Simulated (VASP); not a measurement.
Input of a VASP 6.6.1 run:

INCAR

```
SYSTEM = Sc3BN2
PREC = Accurate
ENCUT = 520
EDIFF = 1E-7
ISMEAR = 0
SIGMA = 0.1
LREAL = .FALSE.
LASPH = .TRUE.
NELM = 60
ALGO = Normal
ISIF = 2
LWAVE = .FALSE.
LCHARG = .FALSE.
GGA = PE
NBANDS = 32
```

The input KPOINTS:

```
regular mesh
0
G
  4 4 4
  0 0 0
```

File POSCAR:

```
Sc3BN2
1.0
    4.4724492400      0.0000000000      0.0000000000
    0.0000000000      4.4724492400      0.0000000000
    0.0000000000      0.0000000000      4.9827412100
Sc B N
3 1 2
Direct
    0.5000000000      0.0000000000      0.5498234300
    0.0000000000      0.5000000000      0.5498234300
    0.0000000000      0.0000000000      0.9601538800
    0.0000000000      0.0000000000      0.6148827000
    0.5000000000      0.0000000000      0.1455137400
    0.0000000000      0.5000000000      0.1455137400
```

Potentials or basis: VASP PAW PBE potentials, release 64 (Sc_sv, B, N).

The run is started by

```console
$ cat potpaw_PBE.64/Sc_sv/POTCAR potpaw_PBE.64/B/POTCAR potpaw_PBE.64/N/POTCAR > POTCAR
$ mpirun -np 1 vasp_std > vasp.out
```

Task: Estimate the band gap on the k mesh.

Result: Zero (bands 23 and 24 overlap by 0.53 eV).

Task: What does it give for the largest force?

Result: 13.043 eV/Å.

Task: What does it give for the pressure?

Result: 9.1 GPa.

Forces in eV/Å, atoms in the order of the input:
```
Sc   0.000  0.000 -1.622
Sc   0.000  0.000 -1.622
Sc   0.000  0.000 13.043
B    0.000  0.000 -8.074
N    0.000  0.000 -0.862
N    0.000  0.000 -0.862
```

Caveat: the cell stands under pressure; forces of over 1 eV/Å act on the atoms, so gaps and moduli don't describe the material at rest.

Time and hardware: the PBE single point behind this (6 atoms in its input) took 1.8 min of wall time on one MPI rank of Intel Xeon Platinum 8375C (Ice Lake). The host was shared, so the time is rough.
